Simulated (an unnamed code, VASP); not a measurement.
**One calculation of HfO3, two programs**

```
Hf O
1.0
     4.77599    0.00000    0.00000
     0.00000    4.77599    0.00000
     0.00000    0.00000    4.77599
Hf O
2 6
Direct
  0.00000 0.00000 0.00000
  0.50000 0.50000 0.50000
  0.25000 0.00000 0.50000
  0.75000 0.00000 0.50000
  0.50000 0.25000 0.00000
  0.50000 0.75000 0.00000
  0.00000 0.50000 0.25000
  0.00000 0.50000 0.75000
```

Alike in both runs: task relaxation of cell and atoms; functional PBE; k mesh 4 × 4 × 4; occupations gaussian, width 0.1 eV; no spin polarisation.

|  | VASP | unnamed code |
| --- | --- | --- |
| version | VASP 6.6.1 | unnamed code |
| potentials or method | VASP PAW PBE potentials, release 64 (Hf_pv, O), cutoff 600 eV | scalar-relativistic, plane waves, PAW |
| valence electrons in the cell | 56 | 88 |

|  | VASP | unnamed code | unnamed code less VASP |
| --- | --- | --- | --- |
| gap on the k mesh at the Fermi level, each at its own relaxed structure (eV) | none | none | - |
| relaxed volume (Å³/atom) | 8.74 | 8.88 | +0.140 |
| relaxed cell length with the largest relative difference (Å) | 4.120 | 4.142 | +0.0219 |

A gap of «none» marks a metal or a gap that the smearing closes. VASP's potentials hold 56 valence electrons a cell and the unnamed code's 88, so a difference there can come from the potentials and not from the codes.

Spin-orbit coupling is off throughout. Noted on VASP's run: the volume moved by over 15 %.

Run times:

- unnamed code: 51 s of wall time on 1 thread of an AMD EPYC (Zen 3), started by `dft run input.yaml --threads 1 --pin off --max-ram 2560MiB --backend cpu --events-out ev --progress --plain --runs-dir out`.

Each run was timed once on a shared host, so it is rough. The unnamed code's time covers its whole relaxation, of 8 steps. The unnamed code was a development build.
